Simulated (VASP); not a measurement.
Input of a VASP 6.6.1 run:

INCAR

```
PREC = Accurate
ENCUT = 520
EDIFF = 1E-6
ISMEAR = 0
SIGMA = 0.05
LREAL = F
LASPH = T
NELM = 150
ALGO = Normal
ISIF = 2
LWAVE = F
LCHARG = T
ISPIN = 2
MAGMOM = 7 7 0 0
LORBIT = 11
LMAXMIX = 6
GGA = PE
LELF = T
LVHAR = T
NBANDS = 34
```

KPOINTS

```
Automatic mesh
0
Gamma
  6 6 4
```

POSCAR

```
CmSi
1.0
    2.1195494662     -5.6009852594      0.0000000000
    2.1195494662      5.6009852594      0.0000000000
    0.0000000000      0.0000000000      4.1770397312
Cm Si
2 2
Direct
    0.8547500000      0.1452500000      0.2500000000
    0.1452500000      0.8547500000      0.7500000000
    0.5640000000      0.4360000000      0.2500000000
    0.4360000000      0.5640000000      0.7500000000
```

Potentials or basis: VASP PAW PBE potentials, release 64 (Cm, Si).

Run with:

```bash
$ cat potpaw_PBE.64/Cm/POTCAR potpaw_PBE.64/Si/POTCAR > POTCAR
$ mpirun -np 1 vasp_std > vasp.out
```

(1) Estimate the largest force.

(2) Estimate the pressure.

(3) Predict the net moment.

Answers

(1) 0.295 eV/Å.

(2) -6.4 GPa.

(3) 15.23 μB per cell.

Caveat: the k points lie up to 0.38 Å⁻¹ apart; the magnetic or orbital state may not be the lowest.

Timing: the PBE single point behind this (4 atoms in its input) took 8 min (wall time) on one MPI rank of Intel Xeon 6975P-C (Granite Rapids). The host was shared with other jobs.
